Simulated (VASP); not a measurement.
A run of VASP 6.6.1:

Contents of INCAR:

```
SYSTEM = GaP
PREC     = Accurate       ! precision mode
ENCUT    = 400            ! plane-wave cutoff, eV
EDIFF    = 1E-6           ! SCF threshold, eV
ISMEAR   = -1             ! smearing method
SIGMA    = 0.05           ! smearing width, eV
LREAL    = .False.        ! projectors in reciprocal space
LASPH    = .True.         ! aspherical terms in the spheres
NELM     = 120            ! most SCF steps
ALGO     = Normal         ! electronic algorithm
ISIF     = 2              ! what is computed and relaxed
LWAVE    = .False.        ! write WAVECAR
LCHARG   = .True.         ! write CHGCAR
GGA      = PS             ! functional
LELF     = .True.         ! ELF
LVHAR    = .True.       
NBANDS   = 26             ! bands
GGA_COMPAT= .False.
```

Contents of KPOINTS:

```
regular mesh
0
Gamma
  6 4 6
  0 0 0
```

Contents of POSCAR:

```
GaP
1.0
    2.7350000000     -2.7350000000      0.0000000000
    0.0000000000      0.0000000000      5.4700000000
   -2.7074270000     -2.7074270000      0.0000000000
Ga P
2 2
Direct
    0.0000000000      0.0000000000      0.0000000000
    0.5000000000      0.5000000000      0.5000000000
    0.0000000000      0.2500000000      0.5000000000
    0.5000000000      0.7500000000      0.0000000000
```

Potentials or basis: VASP PAW PBE potentials, release 64 (Ga_d, P).

The run is started by

```bash
$ cat potpaw_PBE.64/Ga_d/POTCAR potpaw_PBE.64/P/POTCAR > POTCAR
$ mpirun -np 1 vasp_std > vasp.out
```

Hardware: 1 thread of Intel Xeon 8481C (shared host).

Question: Estimate the wall time of this run.

Answer: Run time: 78 s on 1 thread of Intel Xeon 8481C, with other jobs on the host, peak memory 0.2 GiB. Counts: scf iterations 15, k points 48.
